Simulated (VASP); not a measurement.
# W (P6_3/mmc) in VASP: relaxation of cell and atoms with PBEsol

Aim: the relaxation of cell and atoms of W with PBEsol.

Everything below comes from runs of VASP 6.6.1. Logs are shortened: lines on timing, memory, paths and dates and some standing lists are left out, and cuts for length are marked.

### Step 1. The cell of the first run

It takes space group P6_3/mmc (No. 194, hexagonal). The conventional cell has a = 2.760 Å, b = 2.760 Å, c = 9.731 Å, α = 90.00°, β = 90.00°, γ = 120.00°. W (site symmetry -3m) has 12 W at 2.76 to 2.91 Å within 3.6 Å. W (site symmetry -6m2) has 12 W at 2.76 to 2.91 Å within 3.6 Å.

This isn't the form of W at room conditions, which is bcc.

### Step 2. Relaxation of cell and atoms, PBEsol

File INCAR:

```
PREC     = Accurate       # precision mode
ENCUT    = 600            # plane-wave cutoff, eV
EDIFF    = 1E-6           # SCF threshold, eV
ISMEAR   = 0              # smearing method
SIGMA    = 0.1            # smearing width, eV
LREAL    = F              # projectors in reciprocal space
LASPH    = T              # aspherical terms in the spheres
NELM     = 100            # most SCF steps
ALGO     = Fast           # electronic algorithm
ISIF     = 3              # what is computed and relaxed
LWAVE    = F              # write WAVECAR
LCHARG   = F              # write CHGCAR
GGA      = PS             # functional
IBRION   = 2              # ionic algorithm
NSW      = 100            # ionic steps
EDIFFG   = -0.01          # ionic threshold
```

File KPOINTS:

```
Automatic mesh
0
Gamma
  21 21 6
```

File POSCAR:

```
W
1.0
    2.7602479188      0.0000000000      0.0000000000
   -1.3801239594      2.3904448184      0.0000000000
    0.0000000000      0.0000000000      9.7305738971
W
4
Direct
    0.0000000000      0.0000000000      0.0000000000
    0.0000000000      0.0000000000      0.5000000000
    0.3333333333      0.6666666667      0.7500000000
    0.6666666667      0.3333333333      0.2500000000
```

Potentials or basis: VASP PAW PBE potentials, release 64 (W_sv).

The run is started by

```bash
$ cat potpaw_PBE.64/W_sv/POTCAR > POTCAR
$ mpirun -np 1 vasp_std > vasp.out
```

OUTCAR:

```text
PREC = Accurate
   ENCUT = 600
   EDIFF = 1E-6
   ISMEAR = 0
   LREAL = F
   LASPH = T
   NELM = 100
   ISIF = 3
   GGA = PS
   IBRION = 2
   NSW = 100
   EDIFFG = -0.01

 ion  position               nearest neighbor table
   1  0.000  0.000  0.000-   3 2.91   4 2.91   3 2.91   4 2.91   4 2.91   3 2.91
   2  0.000  0.000  0.500-   3 2.91   4 2.91   3 2.91   4 2.91   4 2.91   3 2.91
   3  0.333  0.667  0.750-   1 2.91   2 2.91   1 2.91   2 2.91   1 2.91   2 2.91
   4  0.667  0.333  0.250-   1 2.91   2 2.91   1 2.91   2 2.91   1 2.91   2 2.91

  LATTYP: Found a hexagonal cell.
 ALAT       =     2.7602479188
 C/A-ratio  =     3.5252535944

  Lattice vectors:

 A1 = (   2.7602479188,   0.0000000000,   0.0000000000)
 A2 = (  -1.3801239594,   2.3904448184,   0.0000000000)
 A3 = (   0.0000000000,   0.0000000000,   9.7305738971)

Analysis of symmetry for initial positions (statically):
=====================================================================
 Subroutine PRICEL returns:
 Original cell was already a primitive cell.

 Routine SETGRP: Setting up the symmetry group for a
 hexagonal supercell.

 Subroutine GETGRP returns: Found 24 space group operations
 (whereof 12 operations were pure point group operations)
 out of a pool of 24 trial point group operations.

The static configuration has the point symmetry D_3d.
 The point group associated with its full space group is D_6h.

Analysis of symmetry for dynamics (positions and initial velocities):
=====================================================================
 Subroutine PRICEL returns:
 Original cell was already a primitive cell.

 Routine SETGRP: Setting up the symmetry group for a
 hexagonal supercell.

 Subroutine GETGRP returns: Found 24 space group operations
 (whereof 12 operations were pure point group operations)
 out of a pool of 24 trial point group operations.

The dynamic configuration has the point symmetry D_3d.
 The point group associated with its full space group is D_6h.

 Subroutine INISYM returns: Found 24 space group operations
 (whereof 12 operations are pure point group operations),
 and found     1 'primitive' translations

----------------------------------------------------------------------------------------

                                     Primitive cell

  volume of cell :      64.2045

  direct lattice vectors                    reciprocal lattice vectors
     2.760247919  0.000000000  0.000000000     0.362286298  0.209166092  0.000000000
    -1.380123959  2.390444818  0.000000000     0.000000000  0.418332183  0.000000000
     0.000000000  0.000000000  9.730573897     0.000000000  0.000000000  0.102768861

  length of vectors
     2.760247919  2.760247919  9.730573897     0.418332183  0.418332183  0.102768861

  position of ions in fractional coordinates (direct lattice)
     0.000000000  0.000000000  0.000000000
     0.000000000  0.000000000  0.500000000
     0.333333333  0.666666667  0.750000000
     0.666666667  0.333333333  0.250000000

  ion indices of the primitive-cell ions
   primitive index   ion index
                 1           1
                 2           2
                 3           3
                 4           4

----------------------------------------------------------------------------------------

 KPOINTS: Automatic mesh

Automatic generation of k-mesh.
 Grid dimensions read from file:
 generate k-points for:   21   21    6

 Generating k-lattice:

  Cartesian coordinates                     Fractional coordinates (reciprocal lattice)
     0.017251728  0.009960290  0.000000000     0.047619048  0.000000000  0.000000000
     0.000000000  0.019920580  0.000000000     0.000000000  0.047619048  0.000000000
     0.000000000  0.000000000  0.017128144     0.000000000  0.000000000  0.166666667

  Length of vectors
     0.019920580  0.019920580  0.017128144

  Shift w.r.t. Gamma in fractional coordinates (k-lattice)
     0.000000000  0.000000000  0.000000000

 Subroutine IBZKPT returns following result:
 ===========================================

 Found    192 irreducible k-points:

 Following reciprocal coordinates:
            Coordinates               Weight
  0.000000  0.000000  0.000000      1.000000
  0.047619  0.000000  0.000000      6.000000
  0.095238  0.000000  0.000000      6.000000
  0.142857  0.000000  0.000000      6.000000
  0.190476  0.000000  0.000000      6.000000
  0.238095 -0.000000  0.000000      6.000000
[... 16 lines left out ...]
  0.142857  0.095238  0.000000     12.000000
  0.190476  0.095238  0.000000     12.000000
 [... further k-points ...]
   k-points           NKPTS =    192   k-points in BZ     NKDIM =    192   number of bands    NBANDS=     33
   number of dos      NEDOS =    301   number of ions     NIONS =      4
   total plane-waves  NPLWV =  46080
   dimension x,y,z NGX =    24 NGY =   24 NGZ =   80
   dimension x,y,z NGXF=    48 NGYF=   48 NGZF=  160
   ions per type =               4
   NGX,Y,Z   is equivalent  to a cutoff of  14.45, 14.45, 13.67 a.u.
   NGXF,Y,Z  is equivalent  to a cutoff of  28.91, 28.91, 27.34 a.u.
 SYSTEM =  unknown system
   PREC   = accura    normal or accurate (medium, high low for compatibility)
   ISTART =      0    job   : 0-new  1-cont  2-samecut
   ICHARG =      2    charge: 1-file 2-atom 10-const
   ISPIN  =      1    spin polarized calculation?
   LNONCOLLINEAR =      F non collinear calculations
   LSORBIT =      F    spin-orbit coupling
   LASPH  =      T    aspherical Exc in radial PAW
   ENCUT  =  600.0 eV  44.10 Ry    6.64 a.u.   5.51  5.51 19.43*2*pi/ulx,y,z
   NELM   =    100;   NELMIN=  2; NELMDL= -5     # of ELM steps
   EDIFF  = 0.1E-05   stopping-criterion for ELM
   LREAL  =      F    real-space projection
   EDIFFG = -.1E-01   stopping-criterion for IOM
   NSW    =    100    number of steps for IOM
   IBRION =      2    ionic relax: 0-MD 1-quasi-New 2-CG
   NFREE  =      1    steps in history (QN), initial steepest desc. (CG)
   ISIF   =      3    stress and relaxation
   ISYM   =      2    0-nonsym 1-usesym 2-fastsym
   POTIM  = 0.5000    time-step for ionic-motion
   TEBEG  =    0.0;   TEEND  =   0.0 temperature during run
   PSTRESS=    0.0 pullay stress
   NELECT =      56.0000    total number of electrons
   NUPDOWN=      -1.0000    fix difference up-down
   EMIN   =  10.00;   EMAX   =-10.00  energy-range for DOS
   EFERMI =   0.00;   METHOD = LEGACY
   ISMEAR =     0;   SIGMA  =   0.10  broadening in eV -4-tet -1-fermi 0-gaus
   EFERMI_NEDOS =   21; number of points for ismear=-14 and -15
   IALGO  =     68    algorithm
   IMIX   =      4    mixing-type and parameters
     AMIX     =   0.40;   BMIX     =  1.00
     AMIX_MAG =   1.60;   BMIX_MAG =  1.00
  volume/ion in A,a.u.               =      16.05       108.32
  Fermi-wavevector in a.u.,A,eV,Ry     =   1.564164  2.955842 33.288157  2.446610
  Thomas-Fermi vector in A             =   2.666829
   LORBIT       =      0    0 simple, 1 ext, 2 COOP (PROOUT), +10 PAW based schemes
   GGA     = PS    functional components
   LHFCALC =     F    Hartree Fock is set to
   AEXX    =    0.0000 exact exchange contribution
   IVDW    =     0    specifies the selected vdW correction
   LEPSILON=     F    determine dielectric tensor
   LRPA    =     F    only Hartree local field effects (RPA)
 conjugate gradient relaxation of ions
 non-spin polarized calculation
 RMM-DIIS sequential band-by-band and
 Gauss-broadening in eV      SIGMA  =   0.10
  energy-cutoff  :      600.00
  volume of cell :       64.20
 maximum number of plane-waves:      2197
 NGX is ok and might be reduce to    24

--------------------------------------- Ionic step        1  -------------------------------------------

 number of electron      55.9999995 magnetization

 Free energy of the ion-electron system (eV)
  ---------------------------------------------------
  ext. energy  EPLUGINS =         0.00000000
  ---------------------------------------------------
  free energy    TOTEN  =       -53.26235458 eV

  energy without entropy =      -53.24618201  energy(sigma->0) =      -53.25426829

------------------------ aborting loop because EDIFF is reached ----------------------------------------

  FORCE on cell =-STRESS in cart. coord.  units (eV):
  Direction    XX          YY          ZZ          XY          YZ          ZX
  --------------------------------------------------------------------------------------
  -------------------------------------------------------------------------------------
  Total        0.1288449      0.1288449     -0.0763260      0.0000000      0.0000000      0.0000000
  in kB        3.2152330      3.2152330     -1.9046627      0.0000000      0.0000000      0.0000000
  external PRESSURE =       1.5086011 kB  Pullay stress =       0.0000000 kB
[... 137 lines left out ...]
  energy  without entropy=      -53.2459750753  energy(sigma->0) =      -53.25419319

--------------------------------------- Ionic step        5  -------------------------------------------

 number of electron      55.9999994 magnetization

 Free energy of the ion-electron system (eV)
  ---------------------------------------------------
  ext. energy  EPLUGINS =         0.00000000
  ---------------------------------------------------
  free energy    TOTEN  =       -53.26245573 eV

  energy without entropy =      -53.24610274  energy(sigma->0) =      -53.25427923

 E-fermi :  10.7119     XC(G=0): -13.6732

 val. band max:       10.7095912096   @ k =   0.0952   0.0476   0.1667
 cond. band min:      10.7152697800   @ k =   0.4286   0.0000   0.3333
 fundamental gap:      0.0056785704
 Fermi energy:        10.7119116293

 k-point     1 :       0.0000    0.0000    0.0000
  band No.  band energies     occupation
      1     -62.9764      2.00000
      2     -62.9469      2.00000
      3     -62.9168      2.00000
      4     -62.8870      2.00000
      5     -27.7563      2.00000
      6     -27.2723      2.00000
[... 853 lines left out ...]
     32      12.4924      0.00000
     33      13.0957      0.00000

 [... further k-points ...]
[... 5 lines left out ...]
  --------------------------------------------------------------------------------------
  -------------------------------------------------------------------------------------
  Total       -0.0111875     -0.0111875     -0.0038246      0.0000000      0.0000000      0.0000000
  in kB       -0.2790940     -0.2790940     -0.0954131      0.0000000      0.0000000      0.0000000
  external PRESSURE =      -0.2178670 kB  Pullay stress =       0.0000000 kB
[... 19 lines left out ...]
  FREE ENERGIE OF THE ION-ELECTRON SYSTEM (eV)
  ---------------------------------------------------
  free  energy   TOTEN  =       -53.2624557308 eV

  energy  without entropy=      -53.2461027361  energy(sigma->0) =      -53.25427923

 reached required accuracy - stopping structural energy minimisation
```

Run time: 37 min. Hardware: 1 thread of Intel Xeon 8259CL, shared host; peak memory 0.49 GiB.

Results:

```
Free energy                           : -53.2625 eV
Relaxed volume                        : 16.06 Å³/atom
Relaxed cell                          : a = 2.762 Å, b = 2.762 Å, c = 9.722 Å, α = 90.00°, β = 90.00°, γ = 120.00°
Space group after relaxing (to 0.1 Å) : P6_3/mmc (No. 194)
Energy gained by relaxing             : 0.0 meV/atom
Ionic steps                           : 5
Pressure after relaxing               : 0.0 GPa
Band gap on the k mesh                : zero (bands 28 and 29 overlap by 2.07 eV)
```

The path:
```tsv
step	energy change (eV)	largest force (eV/Å)	pressure (GPa)	volume (Å³)
1	0.0000	0.0000	0.15	64.20
2	0.0002	0.0000	-0.66	64.34
3	-0.0001	0.0000	-0.12	64.25
4	-0.0001	0.0000	0.15	64.18
5	-0.0001	0.0000	-0.02	64.22
```

Final structure:
```xyz
4
Lattice="2.7619 0.0000 0.0000 -1.3809 2.3919 0.0000 0.0000 0.0000 9.7219" Properties=species:S:1:pos:R:3 pbc="T T T"
W     0.0000    0.0000    0.0000
W     0.0000    0.0000    4.8609
W     0.0000    1.5946    7.2914
W     1.3809    0.7973    2.4305
```

Caveat: the PAW data sets were made with another functional, which shifts forces and pressure a little; spin-orbit coupling is left out, which moves the levels of the heavy elements.
